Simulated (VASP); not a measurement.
PtS2, 3 atoms in the cell. The cell holds a sheet with vacuum, 3 atoms: a = 3.517 Å, b = 3.517 Å, c = 28.720 Å, α = 90.00°, β = 90.00°, γ = 120.00°. 

- Program: VASP 6.6.1
- Task: single point
- Functional: PBEsol
- Dispersion: D4
- Potentials or basis: VASP PAW PBE potentials, release 64 (S, Pt)
- Cutoff: 400 eV
- k mesh: 12 × 12 × 1
- Occupations: gaussian, width 0.03 eV
- Spin: no spin polarisation
- Dipole correction: yes
- Further INCAR settings: ALGO = Normal; EDIFF = 1e-06; NBANDS = 18; NELMDL = -8

Potentials or basis: VASP PAW PBE potentials, release 64 (S, Pt).

Run with:

```console
$ cat potpaw_PBE.64/S/POTCAR potpaw_PBE.64/Pt/POTCAR > POTCAR
$ mpirun -np 1 vasp_std > vasp.out
```

Hardware: 1 thread of Intel Xeon 8481C, with other jobs on the host.

Q: How long does it take, and how much memory?

A: Run time: 2.5 min on 1 thread of Intel Xeon 8481C, on a shared host, peak memory 0.34 GiB. Counts: scf iterations 24, k points 19.
